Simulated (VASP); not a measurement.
Wanted: the native input for a VASP 6.6.1 run.

```
Task                   : single point
Functional             : PBE
Dispersion             : D3(BJ)
Potentials or basis    : VASP PAW PBE potentials, release 64 (Se, Mo_sv)
Cutoff                 : 400 eV
k mesh                 : 12 × 12 × 1
Occupations            : gaussian, width 0.02 eV
Spin                   : no spin polarisation
Dipole correction      : yes
Further INCAR settings : ALGO = Normal; EDIFF = 1e-06; NBANDS = 20; NELMDL = -8
```

The structure of MoSe2 lies in POSCAR:

```
MoSe2
1.0
    3.2821327963     -0.0000000003      0.0000000000
   -1.6410663979      2.8424103803      0.0000000000
    0.0000000000      0.0000000000     30.4752706139
Se Mo
2 1
Direct
    0.3333333333      0.6666666667      0.3826938542
    0.3333333333      0.6666666667      0.4926148821
    0.6666666667      0.3333333333      0.4376543682
```

The input as run:

INCAR

```
SYSTEM = MoSe2
PREC = Accurate
ENCUT = 400
EDIFF = 1E-6
ISMEAR = 0
SIGMA = 0.02
LREAL = .False.
LASPH = .True.
NELM = 120
ALGO = Normal
ISIF = 2
LWAVE = .False.
LCHARG = .False.
LDIPOL = .True.
IDIPOL = 3
DIPOL = 0.5 0.5 0.438
GGA = PE
IVDW = 12
NBANDS = 20
GGA_COMPAT = .False.
NELMDL = -8
```

KPOINTS

```
Automatic mesh
0
Gamma
  12 12 1
  0 0 0
```

Potentials or basis: VASP PAW PBE potentials, release 64 (Se, Mo_sv).

Launch:

```sh
$ cat potpaw_PBE.64/Se/POTCAR potpaw_PBE.64/Mo_sv/POTCAR > POTCAR
$ mpirun -np 1 vasp_std > vasp.out
```

It gave:

```
Largest force              : 0.041 eV/Å
Band gap on the k mesh     : 1.56 eV
Dispersion energy per atom : -0.347 eV
```

Run time: 2.7 min on 1 thread of Intel Xeon 8481C, with other jobs on the host, peak memory 0.35 GiB.
